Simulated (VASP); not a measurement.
Set up this calculation in VASP 6.6.1, as the native input.

* Task: single point
* Functional: PBE
* Potentials or basis: VASP PAW PBE potentials, release 64 (La, O)
* Cutoff: 520 eV
* k mesh: 6 × 6 × 4
* Occupations: gaussian, width 0.01 eV
* Spin: no spin polarisation
* Dipole correction: no
* Further INCAR settings: ALGO = Normal; EDIFF = 1e-06; NBANDS = 28

The structure of La2O3 lies in POSCAR:

```
La2O3
1.0
    3.8598811239      0.0000000000      0.0000000000
   -1.9299405620      3.3427551089      0.0000000000
    0.0000000000      0.0000000000      6.0624971252
La O
2 3
Direct
    0.3333333333      0.6666666667      0.2473923120
    0.6666666667      0.3333333333      0.7526076880
    0.0000000000      0.0000000000      0.0000000000
    0.3333333333      0.6666666667      0.6452844952
    0.6666666667      0.3333333333      0.3547155048
```

One way to write it, as run:

INCAR

```
PREC = Accurate
ENCUT = 520
EDIFF = 1E-6
ISMEAR = 0
SIGMA = 0.01
LREAL = False
LASPH = True
NELM = 80
ALGO = Normal
ISIF = 2
LWAVE = False
LCHARG = False
GGA = PE
NBANDS = 28
```

KPOINTS

```
regular mesh
0
Gamma
  6 6 4
```

Potentials or basis: VASP PAW PBE potentials, release 64 (La, O).

Launch:

```sh
$ cat potpaw_PBE.64/La/POTCAR potpaw_PBE.64/O/POTCAR > POTCAR
$ mpirun -np 1 vasp_std > vasp.out
```

Results of the run:

The pressure is 8.8 GPa. The largest force is 0.478 eV/Å and the band gap on the k mesh is 3.88 eV (least direct gap 3.93 eV).

Caveat: the cell stands under pressure; spin-orbit coupling is left out, which moves the levels of the heavy elements.

Run time: 78 s on 1 thread of Intel(R) Xeon(R) Platinum 8488C (Sapphire Rapids), with other jobs on the host, peak memory 0.22 GiB.
